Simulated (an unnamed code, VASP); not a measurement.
## MnOsC6N6 in VASP and in the unnamed code

INCAR

```
SYSTEM = MnOsC6N6
PREC = Accurate
ENCUT = 700
EDIFF = 1E-6
ISMEAR = 0
SIGMA = 0.1
LREAL = .FALSE.
LASPH = .TRUE.
NELM = 200
ALGO = Normal
ISIF = 2
LWAVE = .FALSE.
LCHARG = .FALSE.
ISPIN = 2
MAGMOM = 2.23 0.23 0 0 0 0 0 0 0 0 0 0 0 0
LORBIT = 11
LMAXMIX = 4
GGA = PE
NBANDS = 60
GGA_COMPAT = .FALSE.
```

Contents of KPOINTS:

```
regular mesh
0
G
  2 2 2
  0 0 0
```

POSCAR

```
MnOsC6N6
1.0
    0.0000000000      5.1040931480      5.1040931480
    5.1040931480      0.0000000000      5.1040931480
    5.1040931480      5.1040931480      0.0000000000
Mn Os C N
1 1 6 6
Direct
    0.5000000000      0.5000000000      0.5000000000
    0.0000000000      0.0000000000      1.0000000000
    0.8020715631      0.1979284369      0.1979284369
    0.1979284369      0.8020715631      0.1979284369
    0.1979284369      0.1979284369      0.8020715631
    0.1979284369      0.8020715631      0.8020715631
    0.8020715631      0.1979284369      0.8020715631
    0.8020715631      0.8020715631      0.1979284369
    0.6872609300      0.3127390700      0.3127390700
    0.3127390700      0.6872609300      0.3127390700
    0.3127390700      0.3127390700      0.6872609300
    0.3127390700      0.6872609300      0.6872609300
    0.6872609300      0.3127390700      0.6872609300
    0.6872609300      0.6872609300      0.3127390700
```

Input for the unnamed code:

```yaml
crystal:
  lattice:
    - [0.0, 5.104093148, 5.104093148]
    - [5.104093148, 0.0, 5.104093148]
    - [5.104093148, 5.104093148, 0.0]
  atoms:
    - { symbol: Mn, position: [0.5, 0.5, 0.5], spin: 2.23 }
    - { symbol: Os, position: [0.0, 0.0, 1.0], spin: 0.23 }
    - { symbol: C, position: [0.8020715631, 0.1979284369, 0.1979284369] }
    - { symbol: C, position: [0.1979284369, 0.8020715631, 0.1979284369] }
    - { symbol: C, position: [0.1979284369, 0.1979284369, 0.8020715631] }
    - { symbol: C, position: [0.1979284369, 0.8020715631, 0.8020715631] }
    - { symbol: C, position: [0.8020715631, 0.1979284369, 0.8020715631] }
    - { symbol: C, position: [0.8020715631, 0.8020715631, 0.1979284369] }
    - { symbol: "N", position: [0.68726093, 0.31273907, 0.31273907] }
    - { symbol: "N", position: [0.31273907, 0.68726093, 0.31273907] }
    - { symbol: "N", position: [0.31273907, 0.31273907, 0.68726093] }
    - { symbol: "N", position: [0.31273907, 0.68726093, 0.68726093] }
    - { symbol: "N", position: [0.68726093, 0.31273907, 0.68726093] }
    - { symbol: "N", position: [0.68726093, 0.68726093, 0.31273907] }
basis:
  ecutwfc: 420
kpoints:
  mp_grid: { grid: [2, 2, 2] }
hamiltonian:
  xc: pbe
scf:
  occupations: { method: gaussian, width: 0.1 }
  lower_state_search: "off"
output:
  forces: true
  stress: true
  eigenvalues: true
  populations: true
magnetization:
  spin_polarized: true
```

Alike in both runs: task single point; functional PBE; k mesh 2 × 2 × 2; occupations gaussian, width 0.1 eV; collinear spin.

|  | VASP | unnamed code |
| --- | --- | --- |
| version | VASP 6.6.1 | unnamed code |
| potentials or method | VASP PAW PBE potentials, release 64 (Mn_sv, Os_sv_GW, C, N) | scalar-relativistic, plane waves, PAW |
| plane-wave cutoff (eV) | 700 | 420 |
| valence electrons in the cell | 85 | 85 |

|  | VASP | unnamed code | unnamed code less VASP |
| --- | --- | --- | --- |
| pressure (GPa) | -0.3 | 0.1 | +0.40 |
| rms of the force components (eV/Å) | 0.307 | 0.024 | -0.2824 |
| net moment per atom (μB) | 0.01 | 0.21 | +0.204 |
| size of the moment on the site where the two differ most (μB) | 0.00 | 2.11 | +2.108 |

The net moments are unlike, so the other rows may belong to different states. Site moments also hang on the region over which each program counts them. Atom by atom the forces differ by 0.285 eV/Å (rms over components).

The k mesh is coarse, so the values compare programs but aren't converged. Spin-orbit coupling is off throughout. Noted on VASP's run: the standard files for N, O and F lose accuracy on very short bonds.

Time and hardware:

- unnamed code: 4.4 s of wall time on 1 thread of an AMD EPYC 9R45 (Zen 5), started by `dft run input.yaml --threads 1 --pin off --max-ram 2560MiB --backend cpu --events-out ev --progress --plain --runs-dir out`.

Each run was timed once on a shared host, so it is rough. A time includes anything else that the run computed. The unnamed code was a development build. These times show the scale of the cost.
